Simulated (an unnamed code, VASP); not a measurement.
## One calculation of LiTaO2, two programs

The input INCAR:

```
PREC     = Accurate       # precision mode
ENCUT    = 880            # plane-wave cutoff, eV
EDIFF    = 1E-6           # SCF threshold, eV
ISMEAR   = 0              # smearing method
SIGMA    = 0.1            # smearing width, eV
LREAL    = F              # projectors in reciprocal space
LASPH    = T              # aspherical terms in the spheres
NELM     = 200            # most SCF steps
ALGO     = Normal         # electronic algorithm
ISIF     = 2              # what is computed and relaxed
LWAVE    = F              # write WAVECAR
LCHARG   = F              # write CHGCAR
ISPIN    = 2              # spin polarisation
MAGMOM   = 0 1 0 0        # initial moments
LORBIT   = 11             # projections on sites
LMAXMIX  = 4              # l up to which the mixer works
GGA      = PE             # functional
NBANDS   = 26             # bands
GGA_COMPAT= F
```

The input KPOINTS:

```
regular mesh
0
Gamma
  6 6 4
```

POSCAR

```
LiTaO2
1.0
    2.8857165678      0.0000000000      0.0000000000
    0.0000000000      3.0800573103      0.0000000000
    0.0000000000      0.0000000000      5.4463819714
Li Ta O
1 1 2
Direct
    0.5000000000      0.5000000000      0.5000000000
    0.0000000000      0.0000000000      0.0000000000
    0.0000000000      0.5000000000      0.2436727195
    0.0000000000      0.5000000000      0.7563272805
```

Input for the unnamed code:

```yaml
crystal:
  lattice:
    - [2.8857165678, 0.0, 0.0]
    - [0.0, 3.0800573103, 0.0]
    - [0.0, 0.0, 5.4463819714]
  atoms:
    - { symbol: Li, position: [0.5, 0.5, 0.5] }
    - { symbol: Ta, position: [0.0, 0.0, 0.0], spin: 1.0 }
    - { symbol: O, position: [0.0, 0.5, 0.2436727195] }
    - { symbol: O, position: [0.0, 0.5, 0.7563272805] }
basis:
  ecutwfc: 420
kpoints:
  mp_grid: { grid: [6, 6, 4] }
hamiltonian:
  xc: pbe
scf:
  occupations: { method: gaussian, width: 0.1 }
  lower_state_search: "off"
output:
  forces: true
  stress: true
  eigenvalues: true
  populations: true
magnetization:
  spin_polarized: true
```

Change from the starting cell: species swapped into the CuAgO2 type (Pmmm, No. 47).

Alike in both runs: task single point; functional PBE; k mesh 6 × 6 × 4; occupations gaussian, width 0.1 eV; collinear spin.

|  | VASP | unnamed code |
| --- | --- | --- |
| version | VASP 6.6.1 | unnamed code |
| potentials or method | VASP PAW PBE potentials, release 64 (Li_sv, Ta_sv_GW, O) | scalar-relativistic, plane waves, PAW |
| plane-wave cutoff (eV) | 880 | 420 |
| valence electrons in the cell | 28 | 28 |

|  | VASP | unnamed code | unnamed code less VASP |
| --- | --- | --- | --- |
| gap on the k mesh at the Fermi level (eV) | none | none | - |
| pressure (GPa) | 0.2 | 0.1 | -0.10 |
| traceless stress, the component that is largest in VASP (GPa) | 0.30 | 0.03 | -0.270 |
| rms of the force components (eV/Å) | 0.007 | 0.003 | -0.0047 |
| net moment per atom (μB) | 0.00 | 0.00 | 0.000 |

Atom by atom the forces differ by 0.010 eV/Å (rms over components). A gap of «none» marks a metal or a gap that the smearing closes. The unnamed code's warnings: seeded moment not kept.

The k mesh is coarse, so the values compare programs but aren't converged. Neither program's run includes spin-orbit coupling.

Cost of the runs:

- unnamed code: 14 s of wall time on 1 thread of an Intel Xeon Platinum 8259CL (Skylake/Cascade Lake), started by `dft run input.yaml --threads 1 --pin off --max-ram 2560MiB --backend cpu --events-out ev --progress --plain --runs-dir out`.

Each time is that of a single run on a host shared with other jobs, which can slow it. A run may also have computed things that aren't shown. The unnamed code was a development build.
